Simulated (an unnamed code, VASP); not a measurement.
SiC: VASP beside the unnamed code

```
Si C
1.0
    -3.09177    0.00000    0.00000
     1.54588   -2.67755    0.00000
    -1.54573    0.89243   10.14804
Si C
4 4
Direct
  0.36469 0.63531 0.90603
  0.53134 0.46866 0.40603
  0.28133 0.71867 0.15603
  0.11468 0.88532 0.65603
  0.63535 0.36465 0.09397
  0.46870 0.53130 0.59397
  0.21869 0.78131 0.34397
  0.05204 0.94796 0.84397
```

Alike in both runs: task single point; functional PBE; k mesh 10 × 10 × 3; occupations gaussian, width 0.05 eV; no spin polarisation.

|  | VASP | unnamed code |
| --- | --- | --- |
| version | VASP 6.6.1 | unnamed code |
| potentials or method | VASP PAW PBE potentials, release 64 (Si, C) | scalar-relativistic, plane waves, PAW |
| plane-wave cutoff (eV) | 520 | 420 |
| valence electrons in the cell | 32 | 32 |

```csv
,VASP,unnamed code,unnamed code less VASP
gap on the k mesh at the Fermi level (eV),0.46,0.47,+0.005
least direct gap on the mesh (eV),1.48,1.49,+0.006
pressure (GPa),-2.2,-2.2,+0.04
"traceless stress, the component that is largest in VASP (GPa)",5.07,5.12,+0.054
rms of the force components (eV/Å),0.119,0.122,+0.0028
```

Atom by atom the forces differ by 0.004 eV/Å (rms over components).

Time and hardware:

- unnamed code: 4.2 s of wall time on 2 threads of an Intel Xeon 6975P-C (Granite Rapids), started by `dft run input.yaml --threads 2 --pin off --max-ram 5120MiB --backend cpu --events-out ev --progress --plain --runs-dir out`.

Each time is that of a single run on a shared host, so it is rough. A run may also have computed things that aren't shown. The unnamed code was a development build.
